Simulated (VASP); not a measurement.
A run of VASP 6.6.1 is set up as follows.

INCAR

```
SYSTEM = La
ALGO = Normal
EDIFF = 1E-8
ENCUT = 520
ISIF = 2
ISMEAR = -1
LASPH = .TRUE.
LCHARG = .FALSE.
LEFG = .TRUE.
LREAL = .FALSE.
LWAVE = .FALSE.
NBANDS = 12
NELM = 80
PREC = Accurate
SIGMA = 0.08
```

Contents of KPOINTS:

```
k-points
0
G
  13 13 13
  0 0 0
```

Contents of POSCAR:

```
La
1.0
    0.0000000000      2.6410547414      2.6410547414
    2.6410547414      0.0000000000      2.6410547414
    2.6410547414      2.6410547414      0.0000000000
La
1
Direct
    0.0000000000      0.0000000000      0.0000000000
```

Potentials or basis: VASP PAW LDA potentials, release 64 (La).

The run is started by

```bash
$ cat potpaw_LDA.64/La/POTCAR > POTCAR
$ mpirun -np 1 vasp_std > vasp.out
```

(1) What does it give for the band gap on the k mesh?

(2) Estimate the pressure.

Results:

(1) zero (an odd number of electrons rules out a gap without spin polarisation).

(2) -3.5 GPa.

Caveat: the cell stands under tension; spin-orbit coupling is left out, which moves the levels of the heavy elements.

Run time: the VASP run behind this took 31 s on one MPI rank of Intel Xeon Platinum 8124M (Skylake/Cascade Lake). The host was shared with other jobs, which can slow a run.
